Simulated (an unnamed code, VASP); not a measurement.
**Ca3Zr2N: VASP beside the unnamed code**

```
Ca Zr N
1.0
     3.08879    0.00000    0.00000
     0.00000    3.08879    0.00000
     0.00000    0.00000   14.56382
Ca Zr N
3 2 1
Direct
  0.00000 0.00000 0.90984
  0.00000 0.00000 0.09016
  0.00000 0.00000 0.50000
  0.50000 0.50000 0.31086
  0.50000 0.50000 0.68914
  0.50000 0.50000 0.00000
```

Change from the starting cell: species swapped into the Li3Tl2Cd type (P4/mmm, No. 123).

Alike in both runs: functional PBE; k mesh 12 × 12 × 4; occupations gaussian, width 0.1 eV; no spin polarisation.

The unnamed code relaxed the structure, and its values are those at the end. VASP's run is a single point on that final structure, the one shown.

|  | VASP | unnamed code |
| --- | --- | --- |
| version | VASP 6.6.1 | unnamed code |
| potentials or method | VASP PAW PBE potentials, release 64 (Ca_sv, Zr_sv, N) | scalar-relativistic, plane waves, PAW |
| plane-wave cutoff (eV) | 520 | 420 |
| valence electrons in the cell | 59 | 59 |

The unnamed code gave:

- gap on the k mesh at the Fermi level (eV): none
- pressure (GPa): 0.0
- rms of the force components (eV/Å): 0.001

Estimate VASP's values.

gap on the k mesh at the Fermi level (eV): none; pressure (GPa): 0.1; rms of the force components (eV/Å): 0.020.

A gap of «none» marks a metal or a gap that the smearing closes.

Run times:

|  | VASP | unnamed code |
| --- | --- | --- |
| wall time | not given | 39 s |
| run on | 1 core | 1 thread |
| processor | virtual AMD Turin | AMD EPYC 9R45 (Zen 5) |
| launch command | `mpirun -np 1 vasp_std > vasp.out` | `dft run input.yaml --threads 1 --pin off --max-ram 2560MiB --backend cpu --events-out ev --progress --plain --runs-dir out` |

Each run was timed once on a host shared with other jobs, which can slow it. The unnamed code's time covers its whole relaxation, of 4 steps. The unnamed code was a development build.
